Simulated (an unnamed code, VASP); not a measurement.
One calculation of Pd2PtS3, two programs

```
Pd Pt S
1.0
     4.74049    0.00000    0.00000
    -2.37025    4.10539    0.00000
     0.00000    0.00000    4.87238
Pd Pt S
2 1 3
Direct
  0.33333 0.66667 0.50000
  0.66667 0.33333 0.50000
  0.00000 0.00000 0.50000
  0.33333 0.66667 0.00000
  0.66667 0.33333 0.00000
  0.00000 0.00000 0.00000
```

Alike in both runs: functional PBE; k mesh 6 × 6 × 2; occupations gaussian, width 0.1 eV; no spin polarisation.

The unnamed code relaxed the structure, and its values are those at the end. VASP's run is a single point on that final structure, the one shown.

```csv
,VASP,unnamed code
version,VASP 6.6.1,unnamed code
potentials or method,"VASP PAW PBE potentials, release 64 (Pd, Pt, S)","scalar-relativistic, plane waves, PAW"
plane-wave cutoff (eV),520,420
valence electrons in the cell,48,72
```

|  | VASP | unnamed code | unnamed code less VASP |
| --- | --- | --- | --- |
| gap on the k mesh at the Fermi level (eV) | none | none | - |
| pressure (GPa) | -0.1 | 0.1 | +0.20 |

A gap of «none» marks a metal or a gap that the smearing closes. VASP's potentials hold 48 valence electrons a cell and the unnamed code's 72, so a difference there can come from the potentials and not from the codes.

The k mesh is coarse, so the values compare programs but aren't converged. Spin-orbit coupling is off throughout.

Time and hardware:

|  | unnamed code | VASP |
| --- | --- | --- |
| wall time | 74 s | not given |
| run on | 1 thread | 1 core |
| processor | Arm Neoverse V2 | AMD EPYC 7R13 (Zen 3) |
| launch command | `dft run input.yaml --threads 1 --pin off --max-ram 2560MiB --backend cpu --events-out ev --progress --plain --runs-dir out` | `mpirun -np 1 vasp_std > vasp.out` |

Each time is that of a single run on a shared host, so it is rough. The unnamed code's time covers its whole relaxation, of 13 steps. The unnamed code was a development build. These times show the scale of the cost.
